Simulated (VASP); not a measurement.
Wanted: the native input for a VASP 6.6.1 run.

| Property | Result |
| --- | --- |
| Task | single point |
| Functional | PBE |
| Potentials or basis | VASP PAW PBE potentials, release 64 (Er) |
| Cutoff | 600 eV |
| k mesh | 5 × 5 × 3 |
| Occupations | fermi-dirac, width 0.1 eV |
| Spin | collinear spin, ferromagnetic start |
| Starting moments | [2.375, 2.375] μB |
| Dipole correction | no |
| Further INCAR settings | ALGO = Normal; EDIFF = 1e-06; NBANDS = 33 |

The structure of Er lies in POSCAR:

```
Er
1.0
    3.6887057736      0.0000000000      0.0000000000
   -1.8443528868      3.1945129070      0.0000000000
    0.0000000000      0.0000000000      5.8791547985
Er
2
Direct
    0.3333333333      0.6666666667      0.2500000000
    0.6666666667      0.3333333333      0.7500000000
```

These files were run (other wordings do the same):

INCAR

```
SYSTEM = Er
ALGO = Normal
EDIFF = 1E-6
ENCUT = 600
GGA = PE
GGA_COMPAT = .FALSE.
ISIF = 2
ISMEAR = -1
ISPIN = 2
LASPH = .TRUE.
LCHARG = .FALSE.
LMAXMIX = 6
LORBIT = 11
LREAL = .FALSE.
LWAVE = .FALSE.
MAGMOM = 2.375 2.375
NBANDS = 33
NELM = 200
PREC = Accurate
SIGMA = 0.1
```

KPOINTS

```
k-points
0
G
  5 5 3
  0 0 0
```

Potentials or basis: VASP PAW PBE potentials, release 64 (Er).

Command:

```console
$ cat potpaw_PBE.64/Er/POTCAR > POTCAR
$ mpirun -np 1 vasp_std > vasp.out
```

It gave:

The pressure is 0.0 GPa. The net moment is 4.55 μB per cell and the site moments are Er +2.36 μB. The valence electrons inside the program's atomic spheres are Er 19.62.

Caveat: the k points lie up to 0.39 Å⁻¹ apart; the magnetic or orbital state may not be the lowest.

Wall time 5.4 min on 1 thread of Intel Xeon 8481C, with other jobs on the host, peak memory 0.26 GiB.
